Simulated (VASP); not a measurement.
# ScH3 (P6_3/mmc) in VASP: relaxation of cell and atoms with PBE

Aim: the relaxation of cell and atoms of ScH3 with PBE.

All numbers are computed with VASP 6.6.1; they aren't measurements. Logs are shortened: lines on timing, memory, paths and dates and some standing lists are left out, and cuts for length are marked.

## 1. The cell of the first run

Symmetry: P6_3/mmc, No. 194, hexagonal system. Conventional cell: a = 3.361 Å, b = 3.361 Å, c = 6.098 Å, α = 90.00°, β = 90.00°, γ = 120.00°. Sc (site symmetry -6m2) has 11 H at 1.94 to 2.16 Å within 2.6 Å. Within 2.6 Å of H (site symmetry -6m2) lie 3 Sc at 1.94 Å and 6 H at 2.16 Å. Within 2.5 Å of H (site symmetry 3m) lie 7 H at 1.92 to 2.24 Å and 4 Sc at 2.09 to 2.16 Å.

## 2. Relaxation of cell and atoms, PBE

File INCAR:

```
SYSTEM = ScH3
ALGO = Normal ; EDIFF = 1E-7
EDIFFG = -0.001 ; ENCUT = 600
GGA = PE ; IBRION = 2
ISIF = 3 ; ISMEAR = 0
LASPH = .TRUE. ; LCHARG = .FALSE.
LREAL = .FALSE. ; LWAVE = .FALSE.
NELM = 100 ; NSW = 80
PREC = Accurate ; SIGMA = 0.1
```

File KPOINTS:

```
k-points
0
G
  12 12 6
  0 0 0
```

File POSCAR:

```
ScH3
1.0
    3.3605515592      0.0000000000      0.0000000000
   -1.6802757796      2.9103230210      0.0000000000
    0.0000000000      0.0000000000      6.0975144777
Sc H
2 6
Direct
    0.3333333333      0.6666666667      0.2500000000
    0.6666666667      0.3333333333      0.7500000000
    0.0000000000      0.0000000000      0.2500000000
    0.3333333333      0.6666666667      0.5925233060
    0.3333333333      0.6666666667      0.9074766940
    0.0000000000      0.0000000000      0.7500000000
    0.6666666667      0.3333333333      0.4074766940
    0.6666666667      0.3333333333      0.0925233060
```

Potentials or basis: VASP PAW PBE potentials, release 64 (Sc_sv, H).

On the command line:

```bash
> cat potpaw_PBE.64/Sc_sv/POTCAR potpaw_PBE.64/H/POTCAR > POTCAR
> mpirun -np 1 vasp_std > vasp.out
```

OUTCAR:

```text
SYSTEM = ScH3
   EDIFF = 1E-7
   EDIFFG = -0.001
   ENCUT = 600
   GGA = PE
   IBRION = 2
   ISIF = 3
   ISMEAR = 0
   LASPH = .TRUE.
   LREAL = .FALSE.
   NELM = 100
   NSW = 80
   PREC = Accurate

 ion  position               nearest neighbor table
   1  0.333  0.667  0.250-   3 1.94   3 1.94   3 1.94   5 2.09   4 2.09
   2  0.667  0.333  0.750-   6 1.94   6 1.94   6 1.94   8 2.09   7 2.09
   3  0.000  0.000  0.250-   1 1.94   1 1.94   1 1.94
   4  0.333  0.667  0.593-   1 2.09
   5  0.333  0.667  0.907-   1 2.09
   6  0.000  0.000  0.750-   2 1.94   2 1.94   2 1.94
   7  0.667  0.333  0.407-   2 2.09
   8  0.667  0.333  0.093-   2 2.09

  LATTYP: Found a hexagonal cell.
 ALAT       =     3.3605515592
 C/A-ratio  =     1.8144386034

  Lattice vectors:

 A1 = (   3.3605515592,   0.0000000000,   0.0000000000)
 A2 = (  -1.6802757796,   2.9103230210,   0.0000000000)
 A3 = (   0.0000000000,   0.0000000000,   6.0975144777)

Analysis of symmetry for initial positions (statically):
=====================================================================
 Subroutine PRICEL returns:
 Original cell was already a primitive cell.

 Routine SETGRP: Setting up the symmetry group for a
 hexagonal supercell.

 Subroutine GETGRP returns: Found 24 space group operations
 (whereof 12 operations were pure point group operations)
 out of a pool of 24 trial point group operations.

The static configuration has the point symmetry D_3d.
 The point group associated with its full space group is D_6h.

Analysis of symmetry for dynamics (positions and initial velocities):
=====================================================================
 Subroutine PRICEL returns:
 Original cell was already a primitive cell.

 Routine SETGRP: Setting up the symmetry group for a
 hexagonal supercell.

 Subroutine GETGRP returns: Found 24 space group operations
 (whereof 12 operations were pure point group operations)
 out of a pool of 24 trial point group operations.

The dynamic configuration has the point symmetry D_3d.
 The point group associated with its full space group is D_6h.

 Subroutine INISYM returns: Found 24 space group operations
 (whereof 12 operations are pure point group operations),
 and found     1 'primitive' translations

----------------------------------------------------------------------------------------
[... 106 lines left out ...]
   LREAL  =      F    real-space projection
   EDIFFG = -.1E-02   stopping-criterion for IOM
   NSW    =     80    number of steps for IOM
   IBRION =      2    ionic relax: 0-MD 1-quasi-New 2-CG
   NFREE  =      1    steps in history (QN), initial steepest desc. (CG)
   ISIF   =      3    stress and relaxation
   ISYM   =      2    0-nonsym 1-usesym 2-fastsym
   POTIM  = 0.5000    time-step for ionic-motion
   TEBEG  =    0.0;   TEEND  =   0.0 temperature during run
   PSTRESS=    0.0 pullay stress
   NELECT =      28.0000    total number of electrons
   NUPDOWN=      -1.0000    fix difference up-down
   EMIN   =  10.00;   EMAX   =-10.00  energy-range for DOS
   EFERMI =   0.00;   METHOD = LEGACY
   ISMEAR =     0;   SIGMA  =   0.10  broadening in eV -4-tet -1-fermi 0-gaus
   EFERMI_NEDOS =   21; number of points for ismear=-14 and -15
   IALGO  =     38    algorithm
   IMIX   =      4    mixing-type and parameters
     AMIX     =   0.40;   BMIX     =  1.00
     AMIX_MAG =   1.60;   BMIX_MAG =  1.00
  volume/ion in A,a.u.               =       7.45        50.30
  Fermi-wavevector in a.u.,A,eV,Ry     =   1.272407  2.404500 22.028091  1.619019
  Thomas-Fermi vector in A             =   2.405287
   LORBIT       =      0    0 simple, 1 ext, 2 COOP (PROOUT), +10 PAW based schemes
   GGA     = PE    functional components
   LHFCALC =     F    Hartree Fock is set to
   AEXX    =    0.0000 exact exchange contribution
   IVDW    =     0    specifies the selected vdW correction
   LEPSILON=     F    determine dielectric tensor
   LRPA    =     F    only Hartree local field effects (RPA)
 conjugate gradient relaxation of ions
 non-spin polarized calculation
 Gauss-broadening in eV      SIGMA  =   0.10
  energy-cutoff  :      600.00
  volume of cell :       59.64
 maximum number of plane-waves:      2008
 NGX is ok and might be reduce to    28
   NGX = 13   NGY = 13   NGZ = 25

--------------------------------------- Ionic step        1  -------------------------------------------

 number of electron      27.9999999 magnetization

 Free energy of the ion-electron system (eV)
  ---------------------------------------------------
  ext. energy  EPLUGINS =         0.00000000
  ---------------------------------------------------
  free energy    TOTEN  =       -36.90414444 eV

  energy without entropy =      -36.90224040  energy(sigma->0) =      -36.90319242

------------------------ aborting loop because EDIFF is reached ----------------------------------------

  FORCE on cell =-STRESS in cart. coord.  units (eV):
  Direction    XX          YY          ZZ          XY          YZ          ZX
  --------------------------------------------------------------------------------------
  -------------------------------------------------------------------------------------
  Total        0.1268081      0.1268081      0.0775318      0.0000000      0.0000000      0.0000000
  in kB        3.4068485      3.4068485      2.0829848      0.0000000      0.0000000      0.0000000
  external PRESSURE =       2.9655606 kB  Pullay stress =       0.0000000 kB
[... 71 lines left out ...]
--------------------------------------- Ionic step        3  -------------------------------------------

 number of electron      27.9999999 magnetization

 Free energy of the ion-electron system (eV)
  ---------------------------------------------------
  ext. energy  EPLUGINS =         0.00000000
  ---------------------------------------------------
  free energy    TOTEN  =       -36.90431151 eV

  energy without entropy =      -36.90242198  energy(sigma->0) =      -36.90336675

 E-fermi :   3.5750     XC(G=0): -10.4622

 val. band max:        3.5082175547   @ k =   0.3333   0.2500   0.1667
 cond. band min:       3.7009682353   @ k =   0.0833   0.0833   0.0000
 fundamental gap:      0.1927506807
 Fermi energy:         3.5750020589

 k-point     1 :       0.0000    0.0000    0.0000
  band No.  band energies     occupation
      1     -45.8843      2.00000
      2     -45.8655      2.00000
      3     -24.6667      2.00000
      4     -24.4703      2.00000
      5     -24.3689      2.00000
      6     -24.3689      2.00000
[... 505 lines left out ...]
      6     -24.4838      2.00000
[... 11 lines left out ...]
     18       6.3927      0.00000
     19       6.8004      0.00000

 [... further k-points ...]
[... 5 lines left out ...]
  --------------------------------------------------------------------------------------
  -------------------------------------------------------------------------------------
  Total       -0.0021972     -0.0021972      0.0072514      0.0000000      0.0000000      0.0000000
  in kB       -0.0588590     -0.0588590      0.1942510      0.0000000      0.0000000      0.0000000
  external PRESSURE =       0.0255110 kB  Pullay stress =       0.0000000 kB
[... 23 lines left out ...]
  FREE ENERGIE OF THE ION-ELECTRON SYSTEM (eV)
  ---------------------------------------------------
  free  energy   TOTEN  =       -36.9043115130 eV

  energy  without entropy=      -36.9024219793  energy(sigma->0) =      -36.90336675

 reached required accuracy - stopping structural energy minimisation
```

OSZICAR:

```text
N       E                     dE             d eps       ncg     rms          rms(c)
DAV:   1     0.443008686582E+03    0.44301E+03   -0.14583E+04  2912   0.172E+03
DAV:   2    -0.268573015368E+01   -0.44569E+03   -0.43733E+03  4200   0.624E+02
DAV:   3    -0.411574892820E+02   -0.38472E+02   -0.35599E+02  4614   0.210E+02
[... 24 lines left out ...]
DAV:   3    -0.369043149173E+02    0.11147E-04   -0.39668E-05  4646   0.840E-02    0.126E-02
DAV:   4    -0.369043118361E+02    0.30812E-05   -0.79166E-06  4893   0.242E-02    0.237E-03
DAV:   5    -0.369043117093E+02    0.12683E-06   -0.40896E-07  3447   0.767E-03    0.141E-03
DAV:   6    -0.369043115333E+02    0.17601E-06   -0.69782E-08  1957   0.341E-03    0.535E-04
DAV:   7    -0.369043115130E+02    0.20284E-07   -0.60900E-08  2027   0.237E-03
   3 F= -.36904312E+02 E0= -.36903367E+02  d E =-.167076E-03
```

Wall time 93 s (1 thread of Intel Xeon 6975P-C (Granite Rapids), shared host); peak memory 0.26 GiB.

What came out:

```yaml
Free_energy: -36.9043 eV
Relaxed_volume: 7.48 Å³/atom
Relaxed_cell: a = 3.364 Å, b = 3.364 Å, c = 6.102 Å, α = 90.00°, β = 90.00°, γ = 120.00°
Space_group_after_relaxing_to_0.1_Å: P6_3/mmc (No. 194)
Energy_gained_by_relaxing: 0.0 meV/atom
Ionic_steps: 3
Pressure_after_relaxing: 0.0 GPa
Band_gap_on_the_k_mesh: zero (bands 14 and 15 overlap by 1.69 eV)
```

The path:
```csv
step,energy change (eV),largest force (eV/Å),pressure (GPa),volume (Å³)
1,0.0000,0.0013,0.30,59.64
2,-0.0002,0.0010,0.09,59.75
3,-0.0002,0.0009,0.00,59.81
```

Final structure:
```
Sc H
1.0
     3.36430    0.00000    0.00000
    -1.68215    2.91357    0.00000
     0.00000    0.00000    6.10167
Sc H
2 6
Direct
  0.33333 0.66667 0.25000
  0.66667 0.33333 0.75000
  0.00000 0.00000 0.25000
  0.33333 0.66667 0.59251
  0.33333 0.66667 0.90749
  0.00000 0.00000 0.75000
  0.66667 0.33333 0.40749
  0.66667 0.33333 0.09251
```

The gap in the log of VASP goes by the Fermi energy; the results here count the filled bands.